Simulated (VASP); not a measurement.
The system is BN.

```
B N
1.0
     1.17901    0.68070    3.75536
    -1.17901    0.68070    3.75536
     0.00000   -1.36140    3.75536
B N
1 1
Direct
  0.00000 0.00000 0.00000
  0.50000 0.50000 0.50000
```

```yaml
Program: VASP 6.6.1
Task: relaxation of cell and atoms
Functional: r2SCAN
Potentials_or_basis: VASP PAW PBE potentials, release 64 (B, N)
Cutoff: 600 eV
k_mesh: 12 × 12 × 12
Occupations: gaussian, width 0.1 eV
Spin: no spin polarisation
```

At the start: pressure -32.7 GPa; volume 9.04 Å³/atom.

How do energy, volume and symmetry change on relaxing?

Over 29 steps the energy falls by 613.4 meV/atom and the volume is 7.48 Å³/atom (-17.2 %); space group R-3m (No. 166, to 0.1 Å) before and after.

Step by step:
| step | energy change (eV) | largest force (eV/Å) | pressure (GPa) | volume (Å³) |
| --- | --- | --- | --- | --- |
| 1 | 0.0000 | 0.0000 | -32.72 | 18.08 |
| 2 | -0.5737 | 0.0000 | 0.34 | 13.67 |
| 3 | -0.5737 | 0.0000 | 0.06 | 13.69 |
| 4 | -0.5734 | 0.0000 | -1.19 | 13.77 |
| 5 | -0.5747 | 0.0000 | -1.07 | 13.76 |
| 6 | -0.5828 | 0.0000 | -0.73 | 13.75 |
| 7 | -0.6051 | 0.0000 | -0.25 | 13.72 |
| 8 | -0.6920 | 0.0000 | -0.40 | 13.64 |
| 9 | -0.9320 | 0.0000 | 6.06 | 13.38 |
| 10 | -1.0106 | 0.0000 | 37.36 | 12.54 |
| 11 | -1.0683 | 0.0000 | 21.86 | 12.87 |
| 12 | -1.0602 | 0.0000 | 27.10 | 12.75 |
| 13 | -1.0603 | 0.0000 | 27.09 | 12.75 |
| 14 | -1.0605 | 0.0000 | 27.18 | 12.76 |
| 15 | -1.0610 | 0.0000 | 27.31 | 12.76 |
| 16 | -1.0618 | 0.0000 | 27.56 | 12.76 |
| 17 | -1.0638 | 0.0000 | 28.05 | 12.77 |
| 18 | -1.0670 | 0.0000 | 29.41 | 12.79 |
| 19 | -1.0694 | 0.0000 | 29.16 | 12.80 |
| 20 | -1.0766 | 0.0000 | 28.35 | 12.84 |
| 21 | -1.0901 | 0.0000 | 26.85 | 12.93 |
| 22 | -1.1144 | 0.0000 | 23.84 | 13.09 |
| 23 | -1.1547 | 0.0000 | 18.18 | 13.43 |
| 24 | -1.2031 | 0.0000 | 8.49 | 14.12 |
| 25 | -1.2169 | 0.0000 | -6.41 | 15.55 |
| 26 | -1.2259 | 0.0000 | -1.33 | 15.00 |
| 27 | -1.2259 | 0.0000 | -0.87 | 14.95 |
| 28 | -1.2262 | 0.0000 | -0.72 | 14.95 |
| 29 | -1.2267 | 0.0000 | -0.32 | 14.97 |

Final structure:
```cif
data_structure
_symmetry_space_group_name_H-M 'P 1'
_symmetry_Int_Tables_number 1
_cell_length_a 5.1806
_cell_length_b 5.1806
_cell_length_c 5.1806
_cell_angle_alpha 20.530
_cell_angle_beta 20.530
_cell_angle_gamma 20.530
_cell_volume 14.97
loop_
_atom_site_label
_atom_site_type_symbol
_atom_site_fract_x
_atom_site_fract_y
_atom_site_fract_z
_atom_site_occupancy
B1 B 0.00000 0.00000 0.00000 1
N1 N 0.50000 0.50000 0.50000 1
```

Caveat: the volume moved by over 15 % at a fixed basis, so the end points are rough; the PAW data sets were made with another functional, which shifts forces and pressure a little.

Time and hardware: the r2SCAN cell relaxation behind this (2 atoms in its input) took 24 min of wall time on one MPI rank of Intel Xeon 6975P-C (Granite Rapids). Launch command: `mpirun -np 1 vasp_std > vasp.out`. The host was shared with other jobs.
